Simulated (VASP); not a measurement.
# Mn (I4_1/amd) in VASP: single point with PBE

Aim: the single point of Mn with PBE.

Everything below comes from runs of VASP 6.6.1. Logs are shortened: lines on timing, memory, paths and dates and some standing lists are left out, and cuts for length are marked.

## Step 1: The cell of the first run

The structure is tetragonal, space group I4_1/amd (No. 141). The conventional cell has a = 3.719 Å, b = 3.719 Å, c = 1.970 Å, α = 90.00°, β = 90.00°, γ = 90.00°. Within 2.6 Å of Mn (site symmetry -4m2) lie 10 Mn at 1.92 to 2.38 Å.

## Step 2: Single point, PBE, collinear spin, ferromagnetic start

INCAR

```
SYSTEM = Mn
ALGO = Normal ; EDIFF = 1E-6
ENCUT = 520 ; GGA = PE
ISIF = 2 ; ISMEAR = -1
ISPIN = 2 ; LASPH = .TRUE.
LCHARG = .FALSE. ; LMAXMIX = 4
LORBIT = 11 ; LREAL = .FALSE.
LWAVE = .FALSE. ; MAGMOM = 3 3
NBANDS = 24 ; NELM = 150
PREC = Accurate ; SIGMA = 0.1
```

KPOINTS

```
k-points
0
G
  21 21 21
  0 0 0
```

POSCAR

```
Mn
1.0
   -1.8597493866      1.8597493866      0.9850024392
    1.8597493866     -1.8597493866      0.9850024392
    1.8597493866      1.8597493866     -0.9850024392
Mn
2
Direct
   -0.3750000000     -0.1250000000     -0.2500000000
    0.3750000000      0.1250000000      0.2500000000
```

Potentials or basis: VASP PAW PBE potentials, release 64 (Mn_pv).

On the command line:

```sh
> cat potpaw_PBE.64/Mn_pv/POTCAR > POTCAR
> mpirun -np 1 vasp_std > vasp.out
```

OUTCAR:

```text
SYSTEM = Mn
   EDIFF = 1E-6
   ENCUT = 520
   GGA = PE
   ISIF = 2
   ISMEAR = -1
   ISPIN = 2
   LASPH = .TRUE.
   LORBIT = 11
   LREAL = .FALSE.
   NELM = 150
   PREC = Accurate

 ion  position               nearest neighbor table
   1  0.625  0.875  0.750-   2 1.92   2 1.92   2 1.92   2 1.92   2 2.38   2 2.38   2 2.38   2 2.38
                             2 3.09   2 3.09
   2  0.375  0.125  0.250-   1 1.92   1 1.92   1 1.92   1 1.92   1 2.38   1 2.38   1 2.38   1 2.38
                             1 3.09   1 3.09

  LATTYP: Found a body centered tetragonal cell.
 ALAT       =     3.7194987732
 C/A-ratio  =     0.5296425671

  Lattice vectors:

 A1 = (  -1.8597493866,   1.8597493866,   0.9850024392)
 A2 = (   1.8597493866,  -1.8597493866,   0.9850024392)
 A3 = (   1.8597493866,   1.8597493866,  -0.9850024392)

Analysis of symmetry for initial positions (statically):
=====================================================================
 Subroutine PRICEL returns:
 Original cell was already a primitive cell.

 Routine SETGRP: Setting up the symmetry group for a
 body centered tetragonal supercell.

 Subroutine GETGRP returns: Found 16 space group operations
 (whereof  4 operations were pure point group operations)
 out of a pool of 16 trial point group operations.

The static configuration has the point symmetry C_2h.
 The point group associated with its full space group is D_4h.

Analysis of symmetry for dynamics (positions and initial velocities):
=====================================================================
 Subroutine PRICEL returns:
 Original cell was already a primitive cell.

 Routine SETGRP: Setting up the symmetry group for a
 body centered tetragonal supercell.

 Subroutine GETGRP returns: Found 16 space group operations
 (whereof  4 operations were pure point group operations)
 out of a pool of 16 trial point group operations.

The dynamic configuration has the point symmetry C_2h.
 The point group associated with its full space group is D_4h.

Analysis of structural, dynamic, and magnetic symmetry:
=====================================================================
 Subroutine PRICEL returns:
 Original cell was already a primitive cell.

 Routine SETGRP: Setting up the symmetry group for a
 body centered tetragonal supercell.

 Subroutine GETGRP returns: Found 16 space group operations
 (whereof  4 operations were pure point group operations)
 out of a pool of 16 trial point group operations.

The overall configuration has the point symmetry C_2h.
 The point group associated with its full space group is D_4h.

 Subroutine INISYM returns: Found 16 space group operations
 (whereof  4 operations are pure point group operations),
 and found     1 'primitive' translations

----------------------------------------------------------------------------------------

                                     Primitive cell

  volume of cell :      13.6272

  direct lattice vectors                    reciprocal lattice vectors
    -1.859749387  1.859749387  0.985002439     0.000000000  0.268853429  0.507612956
     1.859749387 -1.859749387  0.985002439     0.268853429  0.000000000  0.507612956
     1.859749387  1.859749387 -0.985002439     0.268853429  0.268853429  0.000000000

  length of vectors
     2.808480971  2.808480971  2.808480971     0.574415424  0.574415424  0.380216166

  position of ions in fractional coordinates (direct lattice)
     0.625000000  0.875000000  0.750000000
     0.375000000  0.125000000  0.250000000

  ion indices of the primitive-cell ions
   primitive index   ion index
                 1           1
                 2           2

----------------------------------------------------------------------------------------

 KPOINTS: k-points

Automatic generation of k-mesh.
 Grid dimensions read from file:
 generate k-points for:   21   21   21

 Generating k-lattice:

  Cartesian coordinates                     Fractional coordinates (reciprocal lattice)
     0.000000000  0.012802544  0.024172046     0.047619048  0.000000000 -0.000000000
     0.012802544  0.000000000  0.024172046     0.000000000  0.047619048 -0.000000000
     0.012802544  0.012802544  0.000000000     0.000000000  0.000000000  0.047619048

  Length of vectors
     0.027353115  0.027353115  0.018105532

  Shift w.r.t. Gamma in fractional coordinates (k-lattice)
     0.000000000  0.000000000  0.000000000

 Subroutine IBZKPT returns following result:
 ===========================================

 Found    726 irreducible k-points:

 Following reciprocal coordinates:
            Coordinates               Weight
  0.000000  0.000000  0.000000      1.000000
  0.047619  0.000000 -0.000000      8.000000
  0.095238  0.000000 -0.000000      8.000000
  0.142857  0.000000 -0.000000      8.000000
  0.190476  0.000000 -0.000000      8.000000
  0.238095  0.000000 -0.000000      8.000000
[... 16 lines left out ...]
 -0.428571  0.047619  0.000000     16.000000
 -0.380952  0.047619  0.000000     16.000000
 [... further k-points ...]
   k-points           NKPTS =    726   k-points in BZ     NKDIM =    726   number of bands    NBANDS=     24
   number of dos      NEDOS =    301   number of ions     NIONS =      2
   total plane-waves  NPLWV =  13824
   dimension x,y,z NGX =    24 NGY =   24 NGZ =   24
   dimension x,y,z NGXF=    48 NGYF=   48 NGZF=   48
   ions per type =               2
   NGX,Y,Z   is equivalent  to a cutoff of  14.21, 14.21, 14.21 a.u.
   NGXF,Y,Z  is equivalent  to a cutoff of  28.41, 28.41, 28.41 a.u.
 SYSTEM =  Mn
   PREC   = accura    normal or accurate (medium, high low for compatibility)
   ISTART =      0    job   : 0-new  1-cont  2-samecut
   ICHARG =      2    charge: 1-file 2-atom 10-const
   ISPIN  =      2    spin polarized calculation?
   LNONCOLLINEAR =      F non collinear calculations
   LSORBIT =      F    spin-orbit coupling
   LASPH  =      T    aspherical Exc in radial PAW
   ENCUT  =  520.0 eV  38.22 Ry    6.18 a.u.   5.22  5.22  5.22*2*pi/ulx,y,z
   NELM   =    150;   NELMIN=  2; NELMDL= -5     # of ELM steps
   EDIFF  = 0.1E-05   stopping-criterion for ELM
   LREAL  =      F    real-space projection
[... 7 lines left out ...]
   TEBEG  =    0.0;   TEEND  =   0.0 temperature during run
   PSTRESS=    0.0 pullay stress
   NELECT =      26.0000    total number of electrons
   NUPDOWN=      -1.0000    fix difference up-down
   EMIN   =  10.00;   EMAX   =-10.00  energy-range for DOS
   EFERMI =   0.00;   METHOD = LEGACY
   ISMEAR =    -1;   SIGMA  =   0.10  broadening in eV -4-tet -1-fermi 0-gaus
   EFERMI_NEDOS =   21; number of points for ismear=-14 and -15
   IALGO  =     38    algorithm
   IMIX   =      4    mixing-type and parameters
     AMIX     =   0.40;   BMIX     =  1.00
     AMIX_MAG =   1.60;   BMIX_MAG =  1.00
  volume/ion in A,a.u.               =       6.81        45.98
  Fermi-wavevector in a.u.,A,eV,Ry     =   2.030473  3.837038 56.094383  4.122821
  Thomas-Fermi vector in A             =   3.038453
   LORBIT       =     11    0 simple, 1 ext, 2 COOP (PROOUT), +10 PAW based schemes
   GGA     = PE    functional components
   LHFCALC =     F    Hartree Fock is set to
   AEXX    =    0.0000 exact exchange contribution
   IVDW    =     0    specifies the selected vdW correction
   LEPSILON=     F    determine dielectric tensor
   LRPA    =     F    only Hartree local field effects (RPA)
 spin polarized calculation
  energy-cutoff  :      520.00
  volume of cell :       13.63
 maximum number of plane-waves:       384
 NGX is ok and might be reduce to    24

 number of electron      26.0000003 magnetization      -0.0198292

 number of electron      26.0000003 magnetization       0.0000873

 Free energy of the ion-electron system (eV)
  ---------------------------------------------------
  ext. energy  EPLUGINS =         0.00000000
  ---------------------------------------------------
  free energy    TOTEN  =        -9.50807341 eV

  energy without entropy =       -9.43977136  energy(sigma->0) =       -9.47392238

 E-fermi :  19.2731     XC(G=0): -16.9045

 val. band max:       19.2730709747   @ k =  -0.1429   0.1905   0.1429
 cond. band min:      19.2737499872   @ k =   0.1905   0.0476   0.0476
 fundamental gap:      0.0006790126
 Fermi energy:        19.2730753633

 spin component 1

 k-point     1 :       0.0000    0.0000    0.0000
  band No.  band energies     occupation
      1     -31.2290      1.00000
      2     -31.2290      1.00000
      3     -28.2871      1.00000
      4     -28.2606      1.00000
      5     -28.2606      1.00000
      6     -28.2606      1.00000
[... 16 lines left out ...]
     23      47.6510      0.00000
     24      50.6260      0.00000

 k-point     2 :       0.0476    0.0000   -0.0000
  band No.  band energies     occupation
      1     -31.2211      1.00000
      2     -31.2003      1.00000
      3     -28.3795      1.00000
      4     -28.3371      1.00000
      5     -28.2561      1.00000
      6     -28.2519      1.00000
[... 16 lines left out ...]
     23      47.6072      0.00000
     24      50.6188      0.00000

 k-point     3 :       0.0952    0.0000   -0.0000
  band No.  band energies     occupation
      1     -31.1981      1.00000
      2     -31.1172      1.00000
      3     -28.5966      1.00000
      4     -28.5472      1.00000
      5     -28.2863      1.00000
      6     -28.2431      1.00000
[... 16 lines left out ...]
     23      47.4699      0.00000
     24      50.5172      0.00000
[... 514 lines left out ...]
 k-point    23 :      -0.4286    0.0476    0.0000
  band No.  band energies     occupation
      1     -31.2912      1.00000
      2     -30.8947      1.00000
      3     -30.8290      1.00000
      4     -29.5302      1.00000
      5     -29.0625      1.00000
      6     -28.1015      1.00000
[... 16 lines left out ...]
     23      46.1187      0.00000
     24      47.5844      0.00000

 k-point    24 :      -0.3810    0.0476    0.0000
  band No.  band energies     occupation
      1     -31.0260      1.00000
      2     -30.8896      1.00000
      3     -30.5673      1.00000
      4     -29.6558      1.00000
      5     -28.9537      1.00000
      6     -28.1188      1.00000
[... 16 lines left out ...]
     23      46.1478      0.00000
     24      46.8381      0.00000

 [... further k-points ...]

 spin component 2

 k-point     1 :       0.0000    0.0000    0.0000
  band No.  band energies     occupation
      1     -31.2289      1.00000
      2     -31.2289      1.00000
      3     -28.2871      1.00000
      4     -28.2606      1.00000
      5     -28.2606      1.00000
      6     -28.2606      1.00000
[... 16 lines left out ...]
     23      47.6510      0.00000
     24      50.6261      0.00000

 k-point     2 :       0.0476    0.0000   -0.0000
  band No.  band energies     occupation
      1     -31.2211      1.00000
      2     -31.2003      1.00000
      3     -28.3795      1.00000
      4     -28.3371      1.00000
      5     -28.2561      1.00000
      6     -28.2519      1.00000
[... 16 lines left out ...]
     23      47.6073      0.00000
     24      50.6188      0.00000

 k-point     3 :       0.0952    0.0000   -0.0000
  band No.  band energies     occupation
      1     -31.1981      1.00000
      2     -31.1172      1.00000
      3     -28.5965      1.00000
      4     -28.5472      1.00000
      5     -28.2862      1.00000
      6     -28.2431      1.00000
[... 16 lines left out ...]
     23      47.4700      0.00000
     24      50.5172      0.00000
[... 514 lines left out ...]
 k-point    23 :      -0.4286    0.0476    0.0000
  band No.  band energies     occupation
      1     -31.2911      1.00000
      2     -30.8946      1.00000
      3     -30.8290      1.00000
      4     -29.5302      1.00000
      5     -29.0625      1.00000
      6     -28.1014      1.00000
[... 16 lines left out ...]
     23      46.1187      0.00000
     24      47.5844      0.00000

 k-point    24 :      -0.3810    0.0476    0.0000
  band No.  band energies     occupation
      1     -31.0260      1.00000
      2     -30.8896      1.00000
      3     -30.5672      1.00000
      4     -29.6558      1.00000
      5     -28.9536      1.00000
      6     -28.1188      1.00000
[... 16 lines left out ...]
     23      46.1478      0.00000
     24      46.8381      0.00000

 [... further k-points ...]

------------------------ aborting loop because EDIFF is reached ----------------------------------------

  FORCE on cell =-STRESS in cart. coord.  units (eV):
  Direction    XX          YY          ZZ          XY          YZ          ZX
  --------------------------------------------------------------------------------------
  -------------------------------------------------------------------------------------
  Total       33.5106895     33.5106895     33.1396966     -0.0000000      0.0000000     -0.0000000
  in kB     3939.9235990   3939.9235990   3896.3051706     -0.0000000      0.0000000     -0.0000000
  external PRESSURE =    3925.3841229 kB  Pullay stress =       0.0000000 kB

 VOLUME and BASIS-vectors are now :
 -----------------------------------------------------------------------------
  energy-cutoff  :      520.00
  volume of cell :       13.63
      direct lattice vectors                 reciprocal lattice vectors
    -1.859749387  1.859749387  0.985002439     0.000000000  0.268853429  0.507612956
     1.859749387 -1.859749387  0.985002439     0.268853429  0.000000000  0.507612956
     1.859749387  1.859749387 -0.985002439     0.268853429  0.268853429  0.000000000

 POSITION                                       TOTAL-FORCE (eV/Angst)
 -----------------------------------------------------------------------------------
      1.85975      0.92987      0.73875         0.000000      0.000000     -0.000000
     -0.00000      0.92987      0.24625        -0.000000     -0.000000      0.000000
 -----------------------------------------------------------------------------------
    total drift:                               -0.000000      0.000000      0.000000

  FREE ENERGIE OF THE ION-ELECTRON SYSTEM (eV)
  ---------------------------------------------------
  free  energy   TOTEN  =        -9.5080734080 eV

  energy  without entropy=       -9.4397713585  energy(sigma->0) =       -9.47392238

 total charge

# of ion       s       p       d       tot
------------------------------------------
    1        0.640   6.746   6.117  13.503
    2        0.640   6.746   6.117  13.503
--------------------------------------------------
tot          1.279  13.491  12.235  27.005

 magnetization (x)

# of ion       s       p       d       tot
------------------------------------------
    1        0.000   0.000   0.000   0.000
    2        0.000   0.000   0.000   0.000
--------------------------------------------------
tot          0.000   0.000   0.000   0.000
```

It took 8.2 min on 1 thread of Intel Xeon 8481C, shared host; peak memory 0.43 GiB.

Results:

```
Free energy            : -9.5081 eV
Pressure               : 392.5 GPa
Band gap on the k mesh : zero (filled and empty bands overlap)
Net moment             : 0.00 μB per cell
```

Levels at points of the mesh, in eV from the Fermi level:
Spin up:
```csv
k point,band 10,band 11,band 12,band 13,band 14,band 15,band 16,band 17
"(0.00, 0.00, 0.00)",-5.67,-5.07,0.56,0.56,0.64,0.64,3.25,4.94
```
Spin down:
```tsv
k point	band 10	band 11	band 12	band 13	band 14	band 15	band 16	band 17
(0.00, 0.00, 0.00)	-5.67	-5.07	0.56	0.56	0.64	0.64	3.25	4.94
```

Caveat: atoms lie so close that the PAW spheres overlap strongly, which falsifies energies and pressures; the cell stands under pressure; the moments typed at the start vanished in this run.
